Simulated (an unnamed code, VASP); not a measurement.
Ta3N: VASP beside the unnamed code

```
Ta N
1.0
    -1.88766    1.88766    4.21658
     1.88766   -1.88766    4.21658
     1.88766    1.88766   -4.21658
Ta N
3 1
Direct
  0.50000 0.50000 0.00000
  0.25000 0.75000 0.50000
  0.75000 0.25000 0.50000
  0.00000 0.00000 0.00000
```

Alike in both runs: task single point; functional r2SCAN; k mesh 6 × 6 × 6; occupations gaussian, width 0.1 eV; no spin polarisation.

|  | VASP | unnamed code |
| --- | --- | --- |
| version | VASP 6.6.1 | unnamed code |
| potentials or method | VASP PAW PBE potentials, release 64 (Ta_sv_GW, N) | scalar-relativistic, plane waves, PAW |
| plane-wave cutoff (eV) | 770 | 500 |
| valence electrons in the cell | 44 | 44 |

VASP gave:

| Property | Result |
| --- | --- |
| gap on the k mesh at the Fermi level (eV) | none |
| pressure (GPa) | 3.6 |
| traceless stress, the component that is largest in VASP (GPa) | 3.12 |

Question: What did the unnamed code give for the same quantities?

Answer: gap on the k mesh at the Fermi level (eV): none; pressure (GPa): 4.0; traceless stress, the component that is largest in VASP (GPa): 3.16.

VASP's potentials were made for PBE, not for r2SCAN. A gap of «none» marks a metal or a gap that the smearing closes. With one functional, cell and mesh, what is left measures potentials, basis and numerics.

The k mesh is coarse, so the values compare programs but aren't converged. Neither program's run includes spin-orbit coupling.

Time and hardware:

|  | VASP | unnamed code |
| --- | --- | --- |
| wall time | not given | 4.3 s |
| run on | 1 core | 1 thread |
| processor | Intel Xeon Platinum 8488C (Sapphire Rapids) | Intel Xeon 6975P-C (Granite Rapids) |
| launch command | `mpirun -np 1 vasp_std > vasp.out` | `dft run input.yaml --threads 1 --pin off --max-ram 2560MiB --backend cpu --events-out ev --progress --plain --runs-dir out` |

Each time is that of a single run on a host shared with other jobs, which can slow it. A run may also have computed things that aren't shown. The unnamed code was a development build.
